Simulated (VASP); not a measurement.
# C (Cmme) in VASP: single point with PBE

Aim: the single point of C with PBE.

Program: VASP 6.6.1. These are calculated values, not measurements. Logs are shortened: lines on timing, memory, paths and dates and some standing lists are left out, and cuts for length are marked.

## (1) The cell of the first run

The typed cell holds 8 atoms: a = 2.417 Å, b = 4.187 Å, c = 8.698 Å, α = 90.00°, β = 90.00°, γ = 90.00°.

## (2) Single point, PBE (biaxial strain in the a-b plane: -2.0 %, then relaxed in part)

Input file INCAR:

```
PREC = Accurate
ENCUT = 520
EDIFF = 1E-7
ISMEAR = 0
SIGMA = 0.1
LREAL = False
LASPH = True
NELM = 100
ALGO = Normal
ISIF = 2
LWAVE = False
LCHARG = False
GGA = PE
NBANDS = 26
```

Input file KPOINTS:

```
Automatic mesh
0
Gamma
  14 8 4
```

Input file POSCAR:

```
C
1.0
    2.4172388521      0.0000000000      0.0000000000
    0.0000000000      4.1866279936      0.0000000000
    0.0000000000      0.0000000000      8.6979596959
C
8
Direct
    0.5000000000      0.4166128482      0.7499288008
    0.5000000000      0.9166128482      0.2500711992
    0.5000000000      0.5833871518      0.2500711992
    0.5000000000      0.0833871518      0.7499288008
    0.0000000000      0.9166128482      0.7499288008
    0.0000000000      0.4166128482      0.2500711992
    0.0000000000      0.0833871518      0.2500711992
    0.0000000000      0.5833871518      0.7499288008
```

Potentials or basis: VASP PAW PBE potentials, release 64 (C).

Run with:

```console
$ cat potpaw_PBE.64/C/POTCAR > POTCAR
$ mpirun -np 1 vasp_std > vasp.out
```

OUTCAR:

```text
PREC = Accurate
   ENCUT = 520
   EDIFF = 1E-7
   ISMEAR = 0
   LREAL = False
   LASPH = True
   NELM = 100
   ISIF = 2
   GGA = PE

 ion  position               nearest neighbor table
   1  0.500  0.417  0.750-   4 1.40   8 1.40   8 1.40
   2  0.500  0.917  0.250-   3 1.40   7 1.40   7 1.40
   3  0.500  0.583  0.250-   2 1.40   6 1.40   6 1.40
   4  0.500  0.083  0.750-   1 1.40   5 1.40   5 1.40
   5  0.000  0.917  0.750-   8 1.40   4 1.40   4 1.40
   6  0.000  0.417  0.250-   7 1.40   3 1.40   3 1.40
   7  0.000  0.083  0.250-   6 1.40   2 1.40   2 1.40
   8  0.000  0.583  0.750-   5 1.40   1 1.40   1 1.40

  LATTYP: Found a simple orthorhombic cell.
 ALAT       =     2.4172388521
 B/A-ratio  =     1.7319877140
 C/A-ratio  =     3.5983037789

  Lattice vectors:

 A1 = (   2.4172388521,   0.0000000000,   0.0000000000)
 A2 = (   0.0000000000,   4.1866279936,   0.0000000000)
 A3 = (   0.0000000000,   0.0000000000,   8.6979596959)

Analysis of symmetry for initial positions (statically):
=====================================================================
 Subroutine PRICEL returns following result:

  LATTYP: Found a base centered orthorhombic cell.
 ALAT       =     2.4172388521
 B/A-ratio  =     1.7319877140
 C/A-ratio  =     3.5983037789

  Lattice vectors:

 A1 = (   1.2086194261,  -2.0933139968,   0.0000000000)
 A2 = (   1.2086194261,   2.0933139968,   0.0000000000)
 A3 = (   0.0000000000,   0.0000000000,   8.6979596959)

   2 primitive cells build up your supercell.

 Routine SETGRP: Setting up the symmetry group for a
 simple orthorhombic supercell.

 Subroutine GETGRP returns: Found  8 space group operations
 (whereof  4 operations were pure point group operations)
 out of a pool of  8 trial point group operations.

The static configuration has the point symmetry C_2h.
 The point group associated with its full space group is D_2h.

Analysis of symmetry for dynamics (positions and initial velocities):
=====================================================================
 Subroutine PRICEL returns following result:

  LATTYP: Found a base centered orthorhombic cell.
 ALAT       =     2.4172388521
 B/A-ratio  =     1.7319877140
 C/A-ratio  =     3.5983037789

  Lattice vectors:

 A1 = (   1.2086194261,  -2.0933139968,   0.0000000000)
 A2 = (   1.2086194261,   2.0933139968,   0.0000000000)
 A3 = (   0.0000000000,   0.0000000000,   8.6979596959)

   2 primitive cells build up your supercell.

 Routine SETGRP: Setting up the symmetry group for a
 simple orthorhombic supercell.

 Subroutine GETGRP returns: Found  8 space group operations
 (whereof  4 operations were pure point group operations)
 out of a pool of  8 trial point group operations.

The dynamic configuration has the point symmetry C_2h.
 The point group associated with its full space group is D_2h.

 Subroutine INISYM returns: Found  8 space group operations
 (whereof  4 operations are pure point group operations),
 and found     2 'primitive' translations

----------------------------------------------------------------------------------------

                                     Primitive cell

  volume of cell :      44.0120

  direct lattice vectors                    reciprocal lattice vectors
     1.208619426 -2.093313997  0.000000000     0.413695154 -0.238855710  0.000000000
     1.208619426  2.093313997  0.000000000     0.413695154  0.238855710  0.000000000
     0.000000000  0.000000000  8.697959696     0.000000000  0.000000000  0.114969491

  length of vectors
     2.417172813  2.417172813  8.697959696     0.477698368  0.477698368  0.114969491

  position of ions in fractional coordinates (direct lattice)
     0.083387152  0.916612848  0.749928801
     0.583387152  0.416612848  0.250071199
     0.916612848  0.083387152  0.250071199
     0.416612848  0.583387152  0.749928801

  ion indices of the primitive-cell ions
   primitive index   ion index
                 1           1
                 2           2
                 3           3
                 4           4

----------------------------------------------------------------------------------------

 KPOINTS: Automatic mesh

Automatic generation of k-mesh.
 Grid dimensions read from file:
 generate k-points for:   14    8    4

 Generating k-lattice:

  Cartesian coordinates                     Fractional coordinates (reciprocal lattice)
     0.029549654  0.000000000  0.000000000     0.071428571  0.000000000  0.000000000
     0.000000000  0.029856964  0.000000000     0.000000000  0.125000000  0.000000000
     0.000000000  0.000000000  0.028742373     0.000000000  0.000000000  0.250000000

  Length of vectors
     0.029549654  0.029856964  0.028742373

  Shift w.r.t. Gamma in fractional coordinates (k-lattice)
     0.000000000  0.000000000  0.000000000

 Subroutine IBZKPT returns following result:
 ===========================================

 Found    120 irreducible k-points:

 Following reciprocal coordinates:
            Coordinates               Weight
  0.000000  0.000000  0.000000      1.000000
  0.071429  0.000000  0.000000      2.000000
  0.142857  0.000000  0.000000      2.000000
  0.214286  0.000000  0.000000      2.000000
  0.285714  0.000000  0.000000      2.000000
  0.357143  0.000000  0.000000      2.000000
[... 16 lines left out ...]
  0.428571  0.250000  0.000000      4.000000
  0.500000  0.250000  0.000000      2.000000
 [... further k-points ...]
   k-points           NKPTS =    120   k-points in BZ     NKDIM =    120   number of bands    NBANDS=     26
   number of dos      NEDOS =    301   number of ions     NIONS =      8
   total plane-waves  NPLWV =  40320
   dimension x,y,z NGX =    18 NGY =   32 NGZ =   70
   dimension x,y,z NGXF=    36 NGYF=   64 NGZF=  140
   ions per type =               8
   NGX,Y,Z   is equivalent  to a cutoff of  12.38, 12.71, 13.38 a.u.
   NGXF,Y,Z  is equivalent  to a cutoff of  24.76, 25.41, 26.76 a.u.
 SYSTEM =  unknown system
   PREC   = accura    normal or accurate (medium, high low for compatibility)
   ISTART =      0    job   : 0-new  1-cont  2-samecut
   ICHARG =      2    charge: 1-file 2-atom 10-const
   ISPIN  =      1    spin polarized calculation?
   LNONCOLLINEAR =      F non collinear calculations
   LSORBIT =      F    spin-orbit coupling
   LASPH  =      T    aspherical Exc in radial PAW
   ENCUT  =  520.0 eV  38.22 Ry    6.18 a.u.   4.49  7.78 16.17*2*pi/ulx,y,z
   NELM   =    100;   NELMIN=  2; NELMDL= -5     # of ELM steps
   EDIFF  = 0.1E-06   stopping-criterion for ELM
   LREAL  =      F    real-space projection
   EDIFFG = 0.1E-05   stopping-criterion for IOM
   NSW    =      0    number of steps for IOM
   IBRION =     -1    ionic relax: 0-MD 1-quasi-New 2-CG
   NFREE  =      0    steps in history (QN), initial steepest desc. (CG)
   ISIF   =      2    stress and relaxation
   ISYM   =      2    0-nonsym 1-usesym 2-fastsym
   POTIM  = 0.5000    time-step for ionic-motion
   TEBEG  =    0.0;   TEEND  =   0.0 temperature during run
   PSTRESS=    0.0 pullay stress
   NELECT =      32.0000    total number of electrons
   NUPDOWN=      -1.0000    fix difference up-down
   EMIN   =  10.00;   EMAX   =-10.00  energy-range for DOS
   EFERMI =   0.00;   METHOD = LEGACY
   ISMEAR =     0;   SIGMA  =   0.10  broadening in eV -4-tet -1-fermi 0-gaus
   EFERMI_NEDOS =   21; number of points for ismear=-14 and -15
   IALGO  =     38    algorithm
   IMIX   =      4    mixing-type and parameters
     AMIX     =   0.40;   BMIX     =  1.00
     AMIX_MAG =   1.60;   BMIX_MAG =  1.00
  volume/ion in A,a.u.               =      11.00        74.25
  Fermi-wavevector in a.u.,A,eV,Ry     =   1.168399  2.207953 18.574067  1.365155
  Thomas-Fermi vector in A             =   2.304886
   LORBIT       =      0    0 simple, 1 ext, 2 COOP (PROOUT), +10 PAW based schemes
   GGA     = PE    functional components
   LHFCALC =     F    Hartree Fock is set to
   AEXX    =    0.0000 exact exchange contribution
   IVDW    =     0    specifies the selected vdW correction
   LEPSILON=     F    determine dielectric tensor
   LRPA    =     F    only Hartree local field effects (RPA)
 non-spin polarized calculation
 Gauss-broadening in eV      SIGMA  =   0.10
  energy-cutoff  :      520.00
  volume of cell :       88.02
 maximum number of plane-waves:      2404
 NGX is ok and might be reduce to    18

 number of electron      32.0000010 magnetization

 Free energy of the ion-electron system (eV)
  ---------------------------------------------------
  ext. energy  EPLUGINS =         0.00000000
  ---------------------------------------------------
  free energy    TOTEN  =       -73.56872170 eV

  energy without entropy =      -73.56872147  energy(sigma->0) =      -73.56872158

 E-fermi :   2.9568     XC(G=0):  -8.6938

 val. band max:        2.6692416322   @ k =   0.3571   0.0000   0.0000
 cond. band min:       3.2391992197   @ k =   0.3571   0.0000   0.0000
 fundamental gap:      0.5699575875
 Fermi energy:         2.9568226845

 k-point     1 :       0.0000    0.0000    0.0000
  band No.  band energies     occupation
      1     -17.0402      2.00000
      2     -17.0124      2.00000
      3     -11.5129      2.00000
      4     -11.4950      2.00000
      5     -10.6565      2.00000
      6     -10.6423      2.00000
[... 18 lines left out ...]
     25      11.6961      0.00000
     26      11.6981      0.00000

 k-point     2 :       0.0714    0.0000    0.0000
  band No.  band energies     occupation
      1     -16.9465      2.00000
      2     -16.9188      2.00000
      3     -11.4338      2.00000
      4     -11.4161      2.00000
      5     -10.5740      2.00000
      6     -10.5600      2.00000
[... 18 lines left out ...]
     25      12.0959      0.00000
[... 608 lines left out ...]
     25      13.3712      0.00000
     26      13.4416      0.00000

 k-point    24 :       0.5000    0.2500    0.0000
  band No.  band energies     occupation
      1     -12.2394      2.00000
      2     -12.2394      2.00000
      3     -12.2222      2.00000
      4     -12.2222      2.00000
      5      -9.3049      2.00000
      6      -9.3049      2.00000
[... 18 lines left out ...]
     25      12.6526      0.00000
     26      12.6526      0.00000

 [... further k-points ...]

------------------------ aborting loop because EDIFF is reached ----------------------------------------

  FORCE on cell =-STRESS in cart. coord.  units (eV):
  Direction    XX          YY          ZZ          XY          YZ          ZX
  --------------------------------------------------------------------------------------
  -------------------------------------------------------------------------------------
  Total       11.9633456     11.7763221     -0.0308656      0.0000000      0.0000000      0.0000000
  in kB      217.7518737    214.3477494     -0.5618026      0.0000000      0.0000000      0.0000000
  external PRESSURE =     143.8459402 kB  Pullay stress =       0.0000000 kB

 VOLUME and BASIS-vectors are now :
 -----------------------------------------------------------------------------
  energy-cutoff  :      520.00
  volume of cell :       88.02
      direct lattice vectors                 reciprocal lattice vectors
     2.417238852  0.000000000  0.000000000     0.413695154  0.000000000  0.000000000
     0.000000000  4.186627994  0.000000000     0.000000000  0.238855710  0.000000000
     0.000000000  0.000000000  8.697959696     0.000000000  0.000000000  0.114969491

 POSITION                                       TOTAL-FORCE (eV/Angst)
 -----------------------------------------------------------------------------------
      1.20862      1.74420      6.52285         0.000000      0.000236      0.000021
      1.20862      3.83752      2.17511         0.000000      0.000236     -0.000021
      1.20862      2.44242      2.17511        -0.000000     -0.000236     -0.000021
      1.20862      0.34911      6.52285         0.000000     -0.000236      0.000021
      0.00000      3.83752      6.52285         0.000000      0.000236      0.000021
      0.00000      1.74420      2.17511         0.000000      0.000236     -0.000021
      0.00000      0.34911      2.17511        -0.000000     -0.000236     -0.000021
      0.00000      2.44242      6.52285        -0.000000     -0.000236      0.000021
 -----------------------------------------------------------------------------------
    total drift:                                0.000000      0.000000      0.000000

  FREE ENERGIE OF THE ION-ELECTRON SYSTEM (eV)
  ---------------------------------------------------
  free  energy   TOTEN  =       -73.5687216997 eV

  energy  without entropy=      -73.5687214655  energy(sigma->0) =      -73.56872158
```

It took 6.7 min on 1 thread of Oxide Virtual Turin-like, shared host; peak memory 0.26 GiB.

What came out:

```
Free energy : -73.5687 eV
Pressure    : 14.4 GPa
```

Stress tensor (GPa, compression positive):
```
21.78  0.00  0.00
 0.00 21.43  0.00
 0.00  0.00 -0.06
```

Caveat: the cell differs from its parent crystal (biaxial strain in the a-b plane: -2.0 %, then relaxed in part); the stress differs along the axes, from -0 to 22 GPa; this functional lacks dispersion, which binds layers or chains, so the pressure and a relaxed spacing across them are unreliable.
